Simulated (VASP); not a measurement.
# Au (Fm-3m) in VASP: single point with PBEsol

Aim: the single point of Au with PBEsol.

Program: VASP 6.6.1. These are calculated values, not measurements. Logs are shortened: lines on timing, memory, paths and dates and some standing lists are left out, and cuts for length are marked.

**1. The cell of the first run**

Symmetry: Fm-3m, No. 225, cubic system. The conventional cell has a = 4.255 Å, b = 4.255 Å, c = 4.255 Å, α = 90.00°, β = 90.00°, γ = 90.00°. Au (site symmetry m-3m) has 12 Au at 3.01 Å within 4.0 Å.

**2. Single point, PBEsol**

The input, INCAR:

```
SYSTEM = Au
PREC = Accurate
ENCUT = 500
EDIFF = 1E-6
ISMEAR = -1
SIGMA = 0.1
LREAL = .False.
LASPH = .True.
NELM = 120
ALGO = Normal
ISIF = 2
LWAVE = .False.
LCHARG = .False.
GGA = PS
NBANDS = 12
GGA_COMPAT = .False.
```

The input, KPOINTS:

```
regular mesh
0
Gamma
  14 14 14
  0 0 0
```

The input, POSCAR:

```
Au
1.0
    0.0000000000      2.1275490000      2.1275490000
    2.1275490000      0.0000000000      2.1275490000
    2.1275490000      2.1275490000      0.0000000000
Au
1
Direct
    0.0000000000      0.0000000000      0.0000000000
```

Potentials or basis: VASP PAW PBE potentials, release 64 (Au).

The run is started by

```console
> cat potpaw_PBE.64/Au/POTCAR > POTCAR
> mpirun -np 1 vasp_std > vasp.out
```

OUTCAR:

```text
SYSTEM = Au
   PREC = Accurate
   ENCUT = 500
   EDIFF = 1E-6
   ISMEAR = -1
   LREAL = .False.
   LASPH = .True.
   NELM = 120
   ISIF = 2
   GGA = PS

 ion  position               nearest neighbor table
   1  0.000  0.000  0.000-

  LATTYP: Found a face centered cubic cell.
 ALAT       =     4.2550980000

  Lattice vectors:

 A1 = (   0.0000000000,   2.1275490000,   2.1275490000)
 A2 = (   2.1275490000,   0.0000000000,   2.1275490000)
 A3 = (   2.1275490000,   2.1275490000,   0.0000000000)

Analysis of symmetry for initial positions (statically):
=====================================================================
 Subroutine PRICEL returns:
 Original cell was already a primitive cell.

 Routine SETGRP: Setting up the symmetry group for a
 face centered cubic supercell.

 Subroutine GETGRP returns: Found 48 space group operations
 (whereof 48 operations were pure point group operations)
 out of a pool of 48 trial point group operations.

The static configuration has the point symmetry O_h .

Analysis of symmetry for dynamics (positions and initial velocities):
=====================================================================
 Subroutine PRICEL returns:
 Original cell was already a primitive cell.

 Routine SETGRP: Setting up the symmetry group for a
 face centered cubic supercell.

 Subroutine GETGRP returns: Found 48 space group operations
 (whereof 48 operations were pure point group operations)
 out of a pool of 48 trial point group operations.

The dynamic configuration has the point symmetry O_h .

 Subroutine INISYM returns: Found 48 space group operations
 (whereof 48 operations are pure point group operations),
 and found     1 'primitive' translations

----------------------------------------------------------------------------------------

                                     Primitive cell

  volume of cell :      19.2606

  direct lattice vectors                    reciprocal lattice vectors
     0.000000000  2.127549000  2.127549000    -0.235012214  0.235012214  0.235012214
     2.127549000  0.000000000  2.127549000     0.235012214 -0.235012214  0.235012214
     2.127549000  2.127549000  0.000000000     0.235012214  0.235012214 -0.235012214

  length of vectors
     3.008808650  3.008808650  3.008808650     0.407053094  0.407053094  0.407053094

  position of ions in fractional coordinates (direct lattice)
     0.000000000  0.000000000  0.000000000

  ion indices of the primitive-cell ions
   primitive index   ion index
                 1           1

----------------------------------------------------------------------------------------

 KPOINTS: regular mesh

Automatic generation of k-mesh.
 Grid dimensions read from file:
 generate k-points for:   14   14   14

 Generating k-lattice:

  Cartesian coordinates                     Fractional coordinates (reciprocal lattice)
    -0.016786587  0.016786587  0.016786587     0.071428571  0.000000000  0.000000000
     0.016786587 -0.016786587  0.016786587     0.000000000  0.071428571  0.000000000
     0.016786587  0.016786587 -0.016786587     0.000000000  0.000000000  0.071428571

  Length of vectors
     0.029075221  0.029075221  0.029075221

  Shift w.r.t. Gamma in fractional coordinates (k-lattice)
     0.000000000  0.000000000  0.000000000

 Subroutine IBZKPT returns following result:
 ===========================================

 Found    104 irreducible k-points:

 Following reciprocal coordinates:
            Coordinates               Weight
  0.000000  0.000000  0.000000      1.000000
  0.071429  0.000000  0.000000      8.000000
  0.142857  0.000000  0.000000      8.000000
  0.214286  0.000000  0.000000      8.000000
  0.285714  0.000000  0.000000      8.000000
  0.357143  0.000000  0.000000      8.000000
[... 16 lines left out ...]
  0.214286  0.142857  0.000000     24.000000
  0.285714  0.142857  0.000000     24.000000
 [... further k-points ...]
   k-points           NKPTS =    104   k-points in BZ     NKDIM =    104   number of bands    NBANDS=     12
   number of dos      NEDOS =    301   number of ions     NIONS =      1
   total plane-waves  NPLWV =  13824
   dimension x,y,z NGX =    24 NGY =   24 NGZ =   24
   dimension x,y,z NGXF=    48 NGYF=   48 NGZF=   48
   ions per type =               1
   NGX,Y,Z   is equivalent  to a cutoff of  13.26, 13.26, 13.26 a.u.
   NGXF,Y,Z  is equivalent  to a cutoff of  26.52, 26.52, 26.52 a.u.
 SYSTEM =  Au
   PREC   = accura    normal or accurate (medium, high low for compatibility)
   ISTART =      0    job   : 0-new  1-cont  2-samecut
   ICHARG =      2    charge: 1-file 2-atom 10-const
   ISPIN  =      1    spin polarized calculation?
   LNONCOLLINEAR =      F non collinear calculations
   LSORBIT =      F    spin-orbit coupling
   LASPH  =      T    aspherical Exc in radial PAW
   ENCUT  =  500.0 eV  36.75 Ry    6.06 a.u.   5.49  5.49  5.49*2*pi/ulx,y,z
   NELM   =    120;   NELMIN=  2; NELMDL= -5     # of ELM steps
   EDIFF  = 0.1E-05   stopping-criterion for ELM
   LREAL  =      F    real-space projection
   EDIFFG = 0.1E-04   stopping-criterion for IOM
   NSW    =      0    number of steps for IOM
   IBRION =     -1    ionic relax: 0-MD 1-quasi-New 2-CG
   NFREE  =      0    steps in history (QN), initial steepest desc. (CG)
   ISIF   =      2    stress and relaxation
   ISYM   =      2    0-nonsym 1-usesym 2-fastsym
   POTIM  = 0.5000    time-step for ionic-motion
   TEBEG  =    0.0;   TEEND  =   0.0 temperature during run
   PSTRESS=    0.0 pullay stress
   NELECT =      11.0000    total number of electrons
   NUPDOWN=      -1.0000    fix difference up-down
   EMIN   =  10.00;   EMAX   =-10.00  energy-range for DOS
   EFERMI =   0.00;   METHOD = LEGACY
   ISMEAR =    -1;   SIGMA  =   0.10  broadening in eV -4-tet -1-fermi 0-gaus
   EFERMI_NEDOS =   21; number of points for ismear=-14 and -15
   IALGO  =     38    algorithm
   IMIX   =      4    mixing-type and parameters
     AMIX     =   0.40;   BMIX     =  1.00
     AMIX_MAG =   1.60;   BMIX_MAG =  1.00
  volume/ion in A,a.u.               =      19.26       129.98
  Fermi-wavevector in a.u.,A,eV,Ry     =   1.358260  2.566739 25.100973  1.844869
  Thomas-Fermi vector in A             =   2.485108
   LORBIT       =      0    0 simple, 1 ext, 2 COOP (PROOUT), +10 PAW based schemes
   GGA     = PS    functional components
   LHFCALC =     F    Hartree Fock is set to
   AEXX    =    0.0000 exact exchange contribution
   IVDW    =     0    specifies the selected vdW correction
   LEPSILON=     F    determine dielectric tensor
   LRPA    =     F    only Hartree local field effects (RPA)
 non-spin polarized calculation
  energy-cutoff  :      500.00
  volume of cell :       19.26
 maximum number of plane-waves:       531
 NGX is ok and might be reduce to    24

 number of electron      11.0000000 magnetization

 Free energy of the ion-electron system (eV)
  ---------------------------------------------------
  ext. energy  EPLUGINS =         0.00000000
  ---------------------------------------------------
  free energy    TOTEN  =        -3.80365720 eV

  energy without entropy =       -3.79181541  energy(sigma->0) =       -3.79773630

 E-fermi :   7.3060     XC(G=0): -12.1708

 val. band max:        7.3008155873   @ k =   0.5000   0.3571   0.1429
 cond. band min:       7.3254818135   @ k =   0.5000   0.0714   0.0000
 fundamental gap:      0.0246662262
 Fermi energy:         7.3059873608

 k-point     1 :       0.0000    0.0000    0.0000
  band No.  band energies     occupation
      1      -1.3231      2.00000
      2       3.2951      2.00000
      3       3.2951      2.00000
      4       3.2951      2.00000
      5       4.5262      2.00000
      6       4.5262      2.00000
      7      21.9566      0.00000
      8      25.2448      0.00000
      9      25.2448      0.00000
     10      25.2448      0.00000
     11      29.7469      0.00000
     12      33.2149      0.00000

 k-point     2 :       0.0714    0.0000    0.0000
  band No.  band energies     occupation
      1      -1.1639      2.00000
      2       3.2506      2.00000
      3       3.3453      2.00000
      4       3.3453      2.00000
      5       4.5058      2.00000
      6       4.5058      2.00000
      7      22.0963      0.00000
      8      24.1284      0.00000
      9      25.3888      0.00000
     10      25.3888      0.00000
     11      30.2950      0.00000
     12      32.0025      0.00000

 k-point     3 :       0.1429    0.0000    0.0000
  band No.  band energies     occupation
      1      -0.7064      2.00000
      2       3.1531      2.00000
      3       3.4615      2.00000
      4       3.4615      2.00000
      5       4.4814      2.00000
      6       4.4814      2.00000
      7      21.5445      0.00000
      8      22.8225      0.00000
      9      25.7422      0.00000
     10      25.7422      0.00000
     11      28.9387      0.00000
     12      30.8939      0.00000
[... 286 lines left out ...]
 k-point    23 :       0.2143    0.1429    0.0000
  band No.  band energies     occupation
      1       0.0244      2.00000
      2       2.7815      2.00000
      3       3.7254      2.00000
      4       3.8032      2.00000
      5       4.1551      2.00000
      6       4.7908      2.00000
      7      21.2132      0.00000
      8      23.1114      0.00000
      9      23.1981      0.00000
     10      24.7509      0.00000
     11      26.6270      0.00000
     12      30.9387      0.00000

 k-point    24 :       0.2857    0.1429    0.0000
  band No.  band energies     occupation
      1       0.6984      2.00000
      2       2.7195      2.00000
      3       3.5438      2.00000
      4       3.8655      2.00000
      5       4.5845      2.00000
      6       4.9882      2.00000
      7      18.4782      0.00000
      8      22.5890      0.00000
      9      23.0163      0.00000
     10      24.5384      0.00000
     11      26.9472      0.00000
     12      30.8866      0.00000

 [... further k-points ...]
[... 5 lines left out ...]
  --------------------------------------------------------------------------------------
  -------------------------------------------------------------------------------------
  Total       -1.8212659     -1.8212659     -1.8212659      0.0000000      0.0000000     -0.0000000
  in kB     -151.5009040   -151.5009040   -151.5009040      0.0000000      0.0000000     -0.0000000
  external PRESSURE =    -151.5009040 kB  Pullay stress =       0.0000000 kB

 VOLUME and BASIS-vectors are now :
 -----------------------------------------------------------------------------
  energy-cutoff  :      500.00
  volume of cell :       19.26
      direct lattice vectors                 reciprocal lattice vectors
     0.000000000  2.127549000  2.127549000    -0.235012214  0.235012214  0.235012214
     2.127549000  0.000000000  2.127549000     0.235012214 -0.235012214  0.235012214
     2.127549000  2.127549000  0.000000000     0.235012214  0.235012214 -0.235012214

 POSITION                                       TOTAL-FORCE (eV/Angst)
 -----------------------------------------------------------------------------------
      0.00000      0.00000      0.00000         0.000000     -0.000000      0.000000
 -----------------------------------------------------------------------------------
    total drift:                               -0.000000      0.000000     -0.000000

  FREE ENERGIE OF THE ION-ELECTRON SYSTEM (eV)
  ---------------------------------------------------
  free  energy   TOTEN  =        -3.8036571973 eV

  energy  without entropy=       -3.7918154113  energy(sigma->0) =       -3.79773630
```

Wall time 23 s (1 thread of Intel Xeon 8481C, shared host); peak memory 0.16 GiB.

What came out:

```yaml
Free_energy: -3.8037 eV
Pressure: -15.2 GPa
Band_gap_on_the_k_mesh: zero (an odd number of electrons rules out a gap without spin polarisation)
```

Caveat: the cell stands under tension; the PAW data sets were made with another functional, which shifts forces and pressure a little; spin-orbit coupling is left out, which moves the levels of the heavy elements.

The gap in the log of VASP goes by the Fermi energy; the results here count the filled bands.